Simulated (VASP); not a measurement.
NaCl:

```
Na Cl
1.0
     2.86000    0.00000    0.00000
     0.00000    2.86000    0.00000
     0.00000    0.00000    2.86000
Na Cl
1 1
Cartesian
  0.0000 0.0000 0.0000
  1.4300 1.4300 1.4300
```

Base run:

```yaml
Program: VASP 6.6.1
Functional: PBE
Potentials_or_basis: VASP PAW PBE potentials, release 64 (Na_pv, Cl)
Cutoff: 400 eV
k_mesh: 13 × 13 × 13
Occupations: fermi-dirac, width 0.03 eV
Spin: no spin polarisation
```

Its results: band gap on the k mesh 4.58 eV; pressure 64.8 GPa.

**Question.** After a change of settings the same cell gave: band gap on the k mesh 7.04 eV (least direct gap 7.18 eV); pressure 68.5 GPa. Which change was it?
A. cutoff from 400 eV to 500 eV; further incar settings from ALGO = Normal; EDIFF = 1e-08; NBANDS = 14 to ALGO = Normal; EDIFF = 1e-06; NBANDS = 14
B. k mesh from 13 × 13 × 13 to 7 × 7 × 7
C. cutoff from 400 eV to 500 eV; k mesh from 13 × 13 × 13 to 4 × 4 × 4; further incar settings from ALGO = Normal; EDIFF = 1e-08; NBANDS = 14 to ALGO = Normal; EDIFF = 1e-06; NBANDS = 14
D. k mesh from 13 × 13 × 13 to 3 × 3 × 3

**Answer.** D.

Caveats: some runs use coarse meshes; an odd mesh through Γ misses points on the zone boundary, where band edges can lie; the cell stands under pressure (at least some runs).

Cost: 7 timed runs behind this (inputs of 2 atoms) took 2 to 14 s of wall time each (median 3.5 s), on one MPI rank of AMD EPYC 9R45 (Zen 5). Launch command: `mpirun -np 1 vasp_std > vasp.out`. The hosts were shared with other jobs, which can slow a run.
